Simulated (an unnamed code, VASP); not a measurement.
# Two plane-wave programs on Na3B

INCAR

```
PREC     = Accurate       # precision mode
ENCUT    = 600            # plane-wave cutoff, eV
EDIFF    = 1E-6           # SCF threshold, eV
ISMEAR   = 0              # smearing method
SIGMA    = 0.1            # smearing width, eV
LREAL    = F              # projectors in reciprocal space
LASPH    = T              # aspherical terms in the spheres
NELM     = 60             # most SCF steps
ALGO     = Normal         # electronic algorithm
ISIF     = 3              # what is computed and relaxed
LWAVE    = F              # write WAVECAR
LCHARG   = F              # write CHGCAR
GGA      = PE             # functional
IBRION   = 2              # ionic algorithm
NSW      = 90             # ionic steps
EDIFFG   = -0.04          # ionic threshold
```

The input KPOINTS:

```
regular mesh
0
Gamma
  6 6 4
```

POSCAR

```
Na3B
1.0
    4.6790767000      0.0000000000      0.0000000000
   -2.3395383500      4.0521992800      0.0000000000
    0.0000000000      0.0000000000      4.0127072600
Na B
3 1
Direct
    0.3333333300      0.6666666700      0.1172727000
    0.6666666700      0.3333333300      0.1172727000
    0.0000000000      0.0000000000      0.7814283900
    0.0000000000      0.0000000000      0.2895570000
```

Input for the unnamed code:

```yaml
crystal:
  lattice:
    - [4.6790767, 0.0, 0.0]
    - [-2.33953835, 4.05219928, 0.0]
    - [0.0, 0.0, 4.01270726]
  atoms:
    - { symbol: Na, position: [0.33333333, 0.66666667, 0.1172727] }
    - { symbol: Na, position: [0.66666667, 0.33333333, 0.1172727] }
    - { symbol: Na, position: [0.0, 0.0, 0.78142839] }
    - { symbol: B, position: [0.0, 0.0, 0.289557] }
basis:
  ecutwfc: 420
kpoints:
  mp_grid: { grid: [6, 6, 4] }
hamiltonian:
  xc: pbe
scf:
  occupations: { method: gaussian, width: 0.1 }
  lower_state_search: "off"
output:
  forces: true
  stress: true
  eigenvalues: true
relax:
  adjacent_minimum: "off"
  f_tol: 0.04
  max_steps: 70
  cell: { stress_tol: 0.4 }
```

Alike in both runs: task relaxation of cell and atoms; functional PBE; k mesh 6 × 6 × 4; occupations gaussian, width 0.1 eV; no spin polarisation.

|  | VASP | unnamed code |
| --- | --- | --- |
| version | VASP 6.6.1 | unnamed code |
| potentials or method | VASP PAW PBE potentials, release 64 (Na_pv, B) | scalar-relativistic, plane waves, PAW |
| plane-wave cutoff (eV) | 600 | 420 |
| valence electrons in the cell | 24 | 30 |

|  | VASP | unnamed code | unnamed code less VASP |
| --- | --- | --- | --- |
| gap on the k mesh at the Fermi level, each at its own relaxed structure (eV) | none | none | - |
| relaxed volume (Å³/atom) | 28.43 | 28.44 | +0.016 |
| relaxed length of the cell vector where the two differ most in proportion (Å) | 5.240 | 5.257 | +0.0167 |

A gap of «none» marks a metal or a gap that the smearing closes. VASP's potentials hold 24 valence electrons a cell and the unnamed code's 30, so a difference there can come from the potentials and not from the codes.

The k mesh is coarse, so the values compare programs but aren't converged. Noted on VASP's run: the volume moved by over 15 %.

Cost of the runs:

- unnamed code: 16 s of wall time on 1 thread of an AMD EPYC 9R14 (Zen 4), started by `dft run input.yaml --threads 1 --pin off --max-ram 2560MiB --backend cpu --events-out ev --progress --plain --runs-dir out`.

Each time is that of a single run on a shared host, so it is rough. The unnamed code's time covers its whole relaxation, of 10 steps. The unnamed code was a development build. These times show the scale of the cost.
